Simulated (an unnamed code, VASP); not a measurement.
# Ni in VASP and in the unnamed code

```xyz
1
Lattice="0.0000 1.7441 1.7441 1.7441 0.0000 1.7441 1.7441 1.7441 0.0000" Properties=species:S:1:pos:R:3 pbc="T T T"
Ni    0.0000    0.0000    0.0000
```

Change from the starting cell: volume scaled by 0.96.

Alike in both runs: task single point; functional LDA; k mesh 20 × 20 × 20; occupations fermi-dirac, width 0.05 eV; collinear spin.

```csv
,VASP,unnamed code
version,VASP 6.6.1,unnamed code
potentials or method,"VASP PAW LDA potentials, release 64 (Ni), cutoff 520 eV","all-electron LAPW, scalar-relativistic"
```

```csv
,VASP,unnamed code,unnamed code less VASP
pressure (GPa),-12.3,-12.5,-0.14
net moment per atom (μB),0.60,0.62,+0.015
size of the moment on the site where the two differ most (μB),0.61,0.64,+0.030
```

LDA's correlation is that of Perdew and Zunger in VASP and of Perdew and Wang (1992) in the unnamed code. Site moments also hang on the region over which each program counts them. The unnamed code ran all-electron here, and VASP with PAW potentials.

Cost of the runs:

|  | VASP | unnamed code |
| --- | --- | --- |
| wall time | not given | 37 s |
| run on | 1 core | 1 thread |
| processor | Intel Xeon Platinum 8488C (Sapphire Rapids) | Intel Xeon Platinum 8488C (Sapphire Rapids) |
| launch command | `mpirun -np 1 vasp_std > vasp.out` | `dft run input.yaml --threads 1 --pin off --max-ram 3072MiB --backend cpu --events-out ev --progress --plain --runs-dir out` |

Each time is that of a single run on a shared host, so it is rough. A time includes anything else that the run computed. The unnamed code was a development build. These times show the scale of the cost.
